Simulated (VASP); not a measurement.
A run of VASP 6.6.1:

Contents of INCAR:

```
SYSTEM = Al64O
PREC = Accurate ; ENCUT = 520
EDIFF = 1E-6 ; ISMEAR = 1
SIGMA = 0.1 ; LREAL = Auto
LASPH = .True. ; NELM = 60
ALGO = Normal ; ISIF = 2
LWAVE = .False. ; LCHARG = .False.
GGA = PE ; NBANDS = 137
LUSENCCL = .False.
```

File KPOINTS:

```
Automatic mesh
0
Gamma
  2 2 2
  0 0 0
```

The input POSCAR:

```
Al64O
1.0
    0.0000000000      8.0778592000      8.0778592000
    8.0778592000      0.0000000000      8.0778592000
    8.0778592000      8.0778592000      0.0000000000
Al O
64 1
Direct
    0.0013778698     -0.0004691872     -0.0008052297
   -0.0003766404      0.0017125912      0.2487779543
   -0.0022047523      0.0030767904      0.4992110391
   -0.0003819921      0.0017108085      0.7491859049
   -0.0003891927      0.2491079634      0.0013748609
    0.0008364748      0.2503195331      0.2499724098
    0.0008238818      0.2503198858      0.4981691448
   -0.0003926108      0.2491059659      0.7492033604
   -0.0021987507      0.4995487426      0.0027484965
    0.0008452688      0.4984880127      0.2499810785
   -0.0021875810      0.4995489543      0.4991952240
   -0.0014252671      0.4981955018      0.7512619819
   -0.0003810014      0.7495301953      0.0013758337
   -0.0003804894      0.7495286022      0.2487715277
   -0.0013935284      0.7515843381      0.4978372289
   -0.0014102869      0.7515874495      0.7512734151
    0.2504221958     -0.0002548860     -0.0005361463
    0.2500659509      0.0030665068      0.2469567865
    0.2500643701      0.0030777835      0.4992043158
    0.2504246305     -0.0002485730      0.7496749973
    0.2500549184      0.2472928604      0.0027491690
    0.2490141161      0.2503283868      0.2499704106
    0.2500527635      0.2472968173      0.4991892365
    0.2487009402      0.2480604757      0.7512627793
    0.2500506813      0.4995495396      0.0027455993
    0.2500567564      0.4995476532      0.2469639338
    0.2450782478      0.4945473197      0.4942460770
    0.2450839111      0.4945515725      0.7654282742
    0.2504234460      0.7499883822     -0.0005425425
    0.2487073313      0.7515707766      0.2477541103
    0.2450614301      0.7657470936      0.4942494678
    0.2487021250      0.7515828931      0.7512721728
    0.5005213293     -0.0002512924     -0.0005438908
    0.5000380934      0.0017180806      0.2487676224
    0.5005328767     -0.0002420310      0.4995611480
    0.5010115817     -0.0020209542      0.7501479850
    0.5000443850      0.2491069968      0.0013804828
    0.5000427290      0.2491071933      0.2487639052
    0.5021045334      0.2480917975      0.4978309239
    0.5021058432      0.2480790701      0.7512695707
    0.5005046724      0.4999136431     -0.0005503831
    0.5020909195      0.4982010320      0.2477433694
    0.5162745118      0.4945402068      0.4942434929
    0.5020954678      0.4981965507      0.7512694222
    0.5010224747      0.7505238655     -0.0024262419
    0.5020990797      0.7515741312      0.2477626509
    0.5020989397      0.7515799514      0.4978420231
    0.5010166383      0.7505182430      0.7501571731
    0.7500451378     -0.0004580616     -0.0008073407
    0.7500576812     -0.0004559994      0.2504995879
    0.7502814931     -0.0002385613      0.4995699572
    0.7502753679     -0.0002403665      0.7496802986
    0.7500324238      0.2508843629     -0.0008143111
    0.7522320247      0.2491065423      0.2487611460
    0.7535899773      0.2472865686      0.4992055543
    0.7522264134      0.2491026016      0.7492017428
    0.7502602845      0.4999186962     -0.0005465768
    0.7535764236      0.4995508044      0.2469584843
    0.7535806726      0.4995567959      0.4992038279
    0.7502635864      0.4999230436      0.7496665284
    0.7502646262      0.7500028541     -0.0005458699
    0.7522317129      0.7495329967      0.2487641673
    0.7502779639      0.7500118724      0.4995624392
    0.7484646695      0.7505145635      0.7501550806
    0.3128816003      0.5623525562      0.5620337148
```

Potentials or basis: VASP PAW PBE potentials, release 64 (Al, O).

Launch:

```bash
$ cat potpaw_PBE.64/Al/POTCAR potpaw_PBE.64/O/POTCAR > POTCAR
$ mpirun -np 1 vasp_std > vasp.out
```

Hardware: 1 × NVIDIA H100 80GB with 1 thread of AMD EPYC 7R13 Processor (Zen 3) (shared host).

Q: How long does it take, and how much memory?

A: Wall time 6.9 min on 1 × NVIDIA H100 80GB with 1 thread of AMD EPYC 7R13 Processor (Zen 3) (shared host), peak memory 2.3 GiB. Counts: scf iterations 33, k points 8.
